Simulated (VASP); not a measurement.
# Mg (Fm-3m) in VASP: relaxation of cell and atoms with LDA

Aim: the relaxation of cell and atoms of Mg with LDA.

Program: VASP 6.6.1. These are calculated values, not measurements. Logs are shortened: lines on timing, memory, paths and dates and some standing lists are left out, and cuts for length are marked.

### Step 1. The cell of the first run

It takes space group Fm-3m (No. 225, cubic). Conventional cell: a = 3.317 Å, b = 3.317 Å, c = 3.317 Å, α = 90.00°, β = 90.00°, γ = 90.00°. Mg (site symmetry m-3m) has 12 Mg at 2.35 Å within 3.1 Å.

This isn't the form of Mg at room conditions, which is hcp.

### Step 2. Relaxation of cell and atoms, LDA, target pressure 180 GPa, at which the enthalpy is minimised

File INCAR:

```
SYSTEM = Mg
ALGO = Normal
EDIFF = 1E-7
EDIFFG = -0.005
ENCUT = 600
GGA_COMPAT = .FALSE.
IBRION = 2
ISIF = 3
ISMEAR = -1
LASPH = .TRUE.
LCHARG = .FALSE.
LREAL = .FALSE.
LWAVE = .FALSE.
NELM = 120
NELMIN = 4
NSW = 60
PREC = Accurate
PSTRESS = 1800.0
SIGMA = 0.08
```

File KPOINTS:

```
k-points
0
G
  20 20 20
  0 0 0
```

File POSCAR:

```
Mg
1.0
    0.0000000000      1.6585237620      1.6585237620
    1.6585237620      0.0000000000      1.6585237620
    1.6585237620      1.6585237620      0.0000000000
Mg
1
Direct
    0.0000000000      0.0000000000      0.0000000000
```

Potentials or basis: VASP PAW LDA potentials, release 64 (Mg).

The run is started by

```console
> cat potpaw_LDA.64/Mg/POTCAR > POTCAR
> mpirun -np 1 vasp_std > vasp.out
```

OUTCAR:

```text
SYSTEM = Mg
   EDIFF = 1E-7
   EDIFFG = -0.005
   ENCUT = 600
   IBRION = 2
   ISIF = 3
   ISMEAR = -1
   LASPH = .TRUE.
   LREAL = .FALSE.
   NELM = 120
   NELMIN = 4
   NSW = 60
   PREC = Accurate
   PSTRESS = 1800.0

 ion  position               nearest neighbor table
   1  0.000  0.000  0.000-

  LATTYP: Found a face centered cubic cell.
 ALAT       =     3.3170475240

  Lattice vectors:

 A1 = (   0.0000000000,   1.6585237620,   1.6585237620)
 A2 = (   1.6585237620,   0.0000000000,   1.6585237620)
 A3 = (   1.6585237620,   1.6585237620,   0.0000000000)

Analysis of symmetry for initial positions (statically):
=====================================================================
 Subroutine PRICEL returns:
 Original cell was already a primitive cell.

 Routine SETGRP: Setting up the symmetry group for a
 face centered cubic supercell.

 Subroutine GETGRP returns: Found 48 space group operations
 (whereof 48 operations were pure point group operations)
 out of a pool of 48 trial point group operations.

The static configuration has the point symmetry O_h .

Analysis of symmetry for dynamics (positions and initial velocities):
=====================================================================
 Subroutine PRICEL returns:
 Original cell was already a primitive cell.

 Routine SETGRP: Setting up the symmetry group for a
 face centered cubic supercell.

 Subroutine GETGRP returns: Found 48 space group operations
 (whereof 48 operations were pure point group operations)
 out of a pool of 48 trial point group operations.

The dynamic configuration has the point symmetry O_h .

 Subroutine INISYM returns: Found 48 space group operations
 (whereof 48 operations are pure point group operations),
 and found     1 'primitive' translations

----------------------------------------------------------------------------------------

                                     Primitive cell

  volume of cell :       9.1242

  direct lattice vectors                    reciprocal lattice vectors
     0.000000000  1.658523762  1.658523762    -0.301472919  0.301472919  0.301472919
     1.658523762  0.000000000  1.658523762     0.301472919 -0.301472919  0.301472919
     1.658523762  1.658523762  0.000000000     0.301472919  0.301472919 -0.301472919

  length of vectors
     2.345506798  2.345506798  2.345506798     0.522166413  0.522166413  0.522166413

  position of ions in fractional coordinates (direct lattice)
     0.000000000  0.000000000  0.000000000

  ion indices of the primitive-cell ions
   primitive index   ion index
                 1           1

----------------------------------------------------------------------------------------

 KPOINTS: k-points

Automatic generation of k-mesh.
 Grid dimensions read from file:
 generate k-points for:   20   20   20

 Generating k-lattice:

  Cartesian coordinates                     Fractional coordinates (reciprocal lattice)
    -0.015073646  0.015073646  0.015073646     0.050000000  0.000000000  0.000000000
     0.015073646 -0.015073646  0.015073646     0.000000000  0.050000000  0.000000000
     0.015073646  0.015073646 -0.015073646     0.000000000  0.000000000  0.050000000

  Length of vectors
     0.026108321  0.026108321  0.026108321

  Shift w.r.t. Gamma in fractional coordinates (k-lattice)
     0.000000000  0.000000000  0.000000000

 Subroutine IBZKPT returns following result:
 ===========================================

 Found    256 irreducible k-points:

 Following reciprocal coordinates:
            Coordinates               Weight
  0.000000  0.000000  0.000000      1.000000
  0.050000  0.000000  0.000000      8.000000
  0.100000  0.000000  0.000000      8.000000
  0.150000  0.000000  0.000000      8.000000
  0.200000  0.000000  0.000000      8.000000
  0.250000  0.000000  0.000000      8.000000
[... 16 lines left out ...]
 -0.400000  0.050000  0.000000     24.000000
 -0.350000  0.050000  0.000000     24.000000
 [... further k-points ...]
   k-points           NKPTS =    256   k-points in BZ     NKDIM =    256   number of bands    NBANDS=      5
   number of dos      NEDOS =    301   number of ions     NIONS =      1
   total plane-waves  NPLWV =   8000
   dimension x,y,z NGX =    20 NGY =   20 NGZ =   20
   dimension x,y,z NGXF=    40 NGYF=   40 NGZF=   40
   ions per type =               1
   NGX,Y,Z   is equivalent  to a cutoff of  14.18, 14.18, 14.18 a.u.
   NGXF,Y,Z  is equivalent  to a cutoff of  28.35, 28.35, 28.35 a.u.
 SYSTEM =  Mg
   PREC   = accura    normal or accurate (medium, high low for compatibility)
   ISTART =      0    job   : 0-new  1-cont  2-samecut
   ICHARG =      2    charge: 1-file 2-atom 10-const
   ISPIN  =      1    spin polarized calculation?
   LNONCOLLINEAR =      F non collinear calculations
   LSORBIT =      F    spin-orbit coupling
   LASPH  =      T    aspherical Exc in radial PAW
   ENCUT  =  600.0 eV  44.10 Ry    6.64 a.u.   4.68  4.68  4.68*2*pi/ulx,y,z
   NELM   =    120;   NELMIN=  4; NELMDL= -5     # of ELM steps
   EDIFF  = 0.1E-06   stopping-criterion for ELM
   LREAL  =      F    real-space projection
   EDIFFG = -.5E-02   stopping-criterion for IOM
   NSW    =     60    number of steps for IOM
   IBRION =      2    ionic relax: 0-MD 1-quasi-New 2-CG
   NFREE  =      1    steps in history (QN), initial steepest desc. (CG)
   ISIF   =      3    stress and relaxation
   ISYM   =      2    0-nonsym 1-usesym 2-fastsym
   POTIM  = 0.5000    time-step for ionic-motion
   TEBEG  =    0.0;   TEEND  =   0.0 temperature during run
   PSTRESS= 1800.0 pullay stress
   NELECT =       2.0000    total number of electrons
   NUPDOWN=      -1.0000    fix difference up-down
   EMIN   =  10.00;   EMAX   =-10.00  energy-range for DOS
   EFERMI =   0.00;   METHOD = LEGACY
   ISMEAR =    -1;   SIGMA  =   0.08  broadening in eV -4-tet -1-fermi 0-gaus
   EFERMI_NEDOS =   21; number of points for ismear=-14 and -15
   IALGO  =     38    algorithm
   IMIX   =      4    mixing-type and parameters
     AMIX     =   0.40;   BMIX     =  1.00
     AMIX_MAG =   1.60;   BMIX_MAG =  1.00
  volume/ion in A,a.u.               =       9.12        61.57
  Fermi-wavevector in a.u.,A,eV,Ry     =   0.987082  1.865314 13.256570  0.974330
  Thomas-Fermi vector in A             =   2.118510
   LORBIT       =      0    0 simple, 1 ext, 2 COOP (PROOUT), +10 PAW based schemes
   GGA     = CA    functional components
   LHFCALC =     F    Hartree Fock is set to
   AEXX    =    0.0000 exact exchange contribution
   IVDW    =     0    specifies the selected vdW correction
   LEPSILON=     F    determine dielectric tensor
   LRPA    =     F    only Hartree local field effects (RPA)
 conjugate gradient relaxation of ions
 non-spin polarized calculation
  energy-cutoff  :      600.00
  volume of cell :        9.12
 maximum number of plane-waves:       322
   NGX =  9   NGY =  9   NGZ =  9

--------------------------------------- Ionic step        1  -------------------------------------------

 number of electron       2.0000000 magnetization

 Free energy of the ion-electron system (eV)
  ---------------------------------------------------
  ext. energy  EPLUGINS =         0.00000000
  ---------------------------------------------------
  free energy    TOTEN  =         1.72852857 eV

  energy without entropy =        1.73341502  energy(sigma->0) =        1.73097180

------------------------ aborting loop because EDIFF is reached ----------------------------------------

  FORCE on cell =-STRESS in cart. coord.  units (eV):
  Direction    XX          YY          ZZ          XY          YZ          ZX
  --------------------------------------------------------------------------------------
  -------------------------------------------------------------------------------------
  Total       10.4838091     10.4838091     10.4838091     -0.0000000     -0.0000000     -0.0000000
  in kB     1840.9186522   1840.9186522   1840.9186522     -0.0000000     -0.0000000     -0.0000000
  external PRESSURE =      40.9186522 kB  Pullay stress =    1800.0000000 kB

 VOLUME and BASIS-vectors are now :
 -----------------------------------------------------------------------------
  energy-cutoff  :      600.00
  volume of cell :        9.12
      direct lattice vectors                 reciprocal lattice vectors
     0.000000000  1.658523762  1.658523762    -0.301472919  0.301472919  0.301472919
     1.658523762  0.000000000  1.658523762     0.301472919 -0.301472919  0.301472919
     1.658523762  1.658523762  0.000000000     0.301472919  0.301472919 -0.301472919
[... 44 lines left out ...]
  FREE ENERGIE OF THE ION-ELECTRON SYSTEM (eV)
  ---------------------------------------------------
  free  energy   TOTEN  =         1.3888851427 eV

  energy  without entropy=        1.3939922656  energy(sigma->0) =        1.39143870

  enthalpy is  TOTEN    =        11.9892811698 eV   P V=       10.6003960271

--------------------------------------- Ionic step        3  -------------------------------------------

 number of electron       2.0000000 magnetization

 Free energy of the ion-electron system (eV)
  ---------------------------------------------------
  ext. energy  EPLUGINS =         0.00000000
  ---------------------------------------------------
  free energy    TOTEN  =         1.65128763 eV

  energy without entropy =        1.65621963  energy(sigma->0) =        1.65375363

 E-fermi :   9.7276     XC(G=0): -12.1948

 val. band max:        9.6933004631   @ k =  -0.3000   0.4000   0.2000
 cond. band min:       9.7389341552   @ k =  -0.4500   0.2000   0.0000
 fundamental gap:      0.0456336921
 Fermi energy:         9.7276341483

 k-point     1 :       0.0000    0.0000    0.0000
  band No.  band energies     occupation
      1      -1.9918      2.00000
      2      28.6745      0.00000
      3      28.6745      0.00000
      4      28.6745      0.00000
      5      32.9494      0.00000

 k-point     2 :       0.0500    0.0000    0.0000
  band No.  band energies     occupation
      1      -1.8873      2.00000
      2      27.3764      0.00000
      3      28.6555      0.00000
      4      28.6555      0.00000
      5      33.9038      0.00000

 k-point     3 :       0.1000    0.0000    0.0000
  band No.  band energies     occupation
      1      -1.5753      2.00000
      2      25.0191      0.00000
      3      28.5877      0.00000
      4      28.5877      0.00000
      5      34.4536      0.00000
[... 153 lines left out ...]
 k-point    23 :      -0.4000    0.0500    0.0000
  band No.  band energies     occupation
      1       4.7125      2.00000
      2      10.6956      0.00001
      3      25.3546      0.00000
      4      26.9465      0.00000
      5      32.2044      0.00000

 k-point    24 :      -0.3500    0.0500    0.0000
  band No.  band energies     occupation
      1       3.3316      2.00000
      2      12.6348      0.00000
      3      25.4887      0.00000
      4      27.3905      0.00000
      5      32.3774      0.00000

 [... further k-points ...]
[... 5 lines left out ...]
  --------------------------------------------------------------------------------------
  -------------------------------------------------------------------------------------
  Total       10.3244417     10.3244417     10.3244417      0.0000000     -0.0000000      0.0000000
  in kB     1799.5245852   1799.5245852   1799.5245852      0.0000000     -0.0000000      0.0000000
  external PRESSURE =      -0.4754148 kB  Pullay stress =    1800.0000000 kB

 VOLUME and BASIS-vectors are now :
 -----------------------------------------------------------------------------
  energy-cutoff  :      600.00
  volume of cell :        9.19
      direct lattice vectors                 reciprocal lattice vectors
    -0.000000000  1.662633244  1.662633244    -0.300727777  0.300727777  0.300727777
     1.662633244 -0.000000000  1.662633244     0.300727777 -0.300727777  0.300727777
     1.662633244  1.662633244 -0.000000000     0.300727777  0.300727777 -0.300727777

 POSITION                                       TOTAL-FORCE (eV/Angst)
 -----------------------------------------------------------------------------------
      0.00000      0.00000     -0.00000         0.000000      0.000000     -0.000000
 -----------------------------------------------------------------------------------
    total drift:                                0.000000     -0.000000     -0.000000

  FREE ENERGIE OF THE ION-ELECTRON SYSTEM (eV)
  ---------------------------------------------------
  free  energy   TOTEN  =         1.6512876269 eV

  energy  without entropy=        1.6562196273  energy(sigma->0) =        1.65375363

  enthalpy is  TOTEN    =        11.9784569609 eV   P V=       10.3271693340

 reached required accuracy - stopping structural energy minimisation
```

It took 25 s on 1 thread of Intel Xeon 8481C, shared host; peak memory 0.14 GiB.

Results:

| Item | Value |
| --- | --- |
| Free energy | 1.6513 eV |
| Relaxed volume | 9.19 Å³/atom |
| Relaxed cell | a = 2.351 Å, b = 2.351 Å, c = 2.351 Å, α = 60.00°, β = 60.00°, γ = 60.00° |
| Space group after relaxing (to 0.1 Å) | Fm-3m (No. 225) |
| Energy change on relaxing (the run minimises the enthalpy) | -77.2 meV/atom |
| Ionic steps | 3 |
| Pressure after relaxing | 180.0 GPa |
| Band gap on the k mesh | zero (bands 1 and 2 overlap by 2.84 eV) |

Step by step:
```
step  energy change (eV)  largest force (eV/Å)  pressure (GPa)  volume (Å³)
   1              0.0000                0.0000          184.09         9.12
   2             -0.3396                0.0000          166.00         9.44
   3             -0.0772                0.0000          179.95         9.19
```

Final structure:
```yaml
crystal:
  lattice:
    - [0.00000, 1.66263, 1.66263]
    - [1.66263, 0.00000, 1.66263]
    - [1.66263, 1.66263, 0.00000]
  atoms:
    - { symbol: Mg, position: [0.00000, 0.00000, 0.00000] }
```

Caveat: the cell is relaxed towards a set pressure, so the run minimises the enthalpy, not the energy.

The gap in the log of VASP goes by the Fermi energy; the results here count the filled bands.